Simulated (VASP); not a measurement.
## Y: single point with r2SCAN

Crystal: Y.

```
Y
1.0
    -2.03294    2.03294    2.03294
     2.03294   -2.03294    2.03294
     2.03294    2.03294   -2.03294
Y
1
Cartesian
  0.0000 0.0000 0.0000
```

This isn't the form of Y at room conditions, which is hcp.

```
Program             : VASP 6.6.1
Task                : single point
Functional          : r2SCAN
Potentials or basis : VASP PAW PBE potentials, release 64 (Y_sv)
Cutoff              : 520 eV
k mesh              : 14 × 14 × 14
Occupations         : gaussian, width 0.1 eV
Spin                : no spin polarisation
```

| Quantity | Value |
| --- | --- |
| Pressure | 0.1 GPa |
| Band gap on the k mesh | zero (an odd number of electrons rules out a gap without spin polarisation) |

Levels at points of the mesh, in eV from the Fermi level:
```
           k point  band 2  band 3  band 4  band 5  band 6  band 7  band 8  band 9
(0.00, 0.00, 0.00)  -23.51  -23.51  -23.51   -5.01    1.95    1.95    1.95    3.76
(0.50, 0.00, 0.00)  -24.03  -23.67  -23.51   -1.99    0.38    0.52    3.75    4.36
(0.50, 0.50, 0.50)  -23.87  -23.87  -23.87   -1.53   -1.53    5.51    5.51    5.51
```

It took 91 s on 1 thread of AMD EPYC 9R45 96-Core Processor (Zen 5) (shared host), peak memory 0.18 GiB.

Caveat: the PAW data sets were made with another functional, which shifts forces and pressure a little.
